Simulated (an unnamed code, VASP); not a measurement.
**Two plane-wave programs on TiW3**

```xyz
4
Lattice="4.0414 0.0000 0.0000 0.0000 4.0414 0.0000 0.0000 0.0000 4.0414" Properties=species:S:1:pos:R:3 pbc="T T T"
Ti    0.0000    0.0000    0.0000
W     2.0207    0.0000    2.0207
W     2.0207    2.0207    0.0000
W     0.0000    2.0207    2.0207
```

Alike in both runs: functional PBE; k mesh 12 × 12 × 12; occupations gaussian, width 0.1 eV; no spin polarisation.

The unnamed code relaxed the structure, and its values are those at the end. VASP's run is a single point on that final structure, the one shown.

```csv
,VASP,unnamed code
version,VASP 6.6.1,unnamed code
potentials or method,"VASP PAW PBE potentials, release 64 (Ti_sv, W_sv)","scalar-relativistic, plane waves, PAW"
plane-wave cutoff (eV),520,420
valence electrons in the cell,54,54
```

The unnamed code gave:

```
gap on the k mesh at the Fermi level (eV) : none
pressure (GPa)                            : 0.0
```

Q: What did VASP give for the same quantities?

A: gap on the k mesh at the Fermi level (eV): none; pressure (GPa): 0.1.

A gap of «none» marks a metal or a gap that the smearing closes.

Spin-orbit coupling is off throughout.

Time and hardware:

|  | unnamed code | VASP |
| --- | --- | --- |
| wall time | 45 s | not given |
| run on | 1 thread | 1 core |
| processor | Intel Xeon at 2.7 GHz | virtual AMD Turin |
| launch command | `dft run input.yaml --threads 1 --pin off --max-ram 2560MiB --backend cpu --events-out ev --progress --plain --runs-dir out` | `mpirun -np 1 vasp_std > vasp.out` |

Each run was timed once on a shared host, so it is rough. The unnamed code's time covers its whole relaxation, of 4 steps. The unnamed code was a development build. These times show the scale of the cost.
